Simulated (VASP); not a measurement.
Here is a VASP 6.6.1 calculation.

The input INCAR:

```
SYSTEM = NaTi3Bi2
PREC = Accurate ; ENCUT = 520
EDIFF = 1E-6 ; ISMEAR = 0
SIGMA = 0.1 ; LREAL = .False.
LASPH = .True. ; NELM = 60
ALGO = Fast ; ISIF = 2
LWAVE = .False. ; LCHARG = .False.
GGA = PE ; NBANDS = 46
```

The input KPOINTS:

```
Automatic mesh
0
Gamma
  6 6 8
  0 0 0
```

POSCAR

```
NaTi3Bi2
1.0
    6.0462573378      0.0000000000      0.0000000000
   -3.0231286689      5.2362124524      0.0000000000
    0.0000000000      0.0000000000      4.6264589060
Na Ti Bi
1 3 2
Direct
    0.0000000000      0.0000000000      0.0000000000
    0.5000000000      0.0000000000      0.5000000000
    0.5000000000      0.5000000000      0.5000000000
    0.0000000000      0.5000000000      0.5000000000
    0.3333333333      0.6666666667      0.0000000000
    0.6666666667      0.3333333333      0.0000000000
```

Potentials or basis: VASP PAW PBE potentials, release 64 (Na_pv, Ti_sv, Bi_d).

Run with:

```bash
$ cat potpaw_PBE.64/Na_pv/POTCAR potpaw_PBE.64/Ti_sv/POTCAR potpaw_PBE.64/Bi_d/POTCAR > POTCAR
$ mpirun -np 1 vasp_std > vasp.out
```

Question: Estimate the band gap on the k mesh.

Answer: Zero (an odd number of electrons rules out a gap without spin polarisation).

Question: What does it give for the pressure?

Answer: 0.0 GPa.

Caveat: spin-orbit coupling is left out, which moves the levels of the heavy elements.

Time and hardware: the PBE single point behind this (6 atoms in its input) needed 34 min of wall time on one MPI rank of Intel Xeon 8259CL. The host was shared with other jobs, which can slow a run.
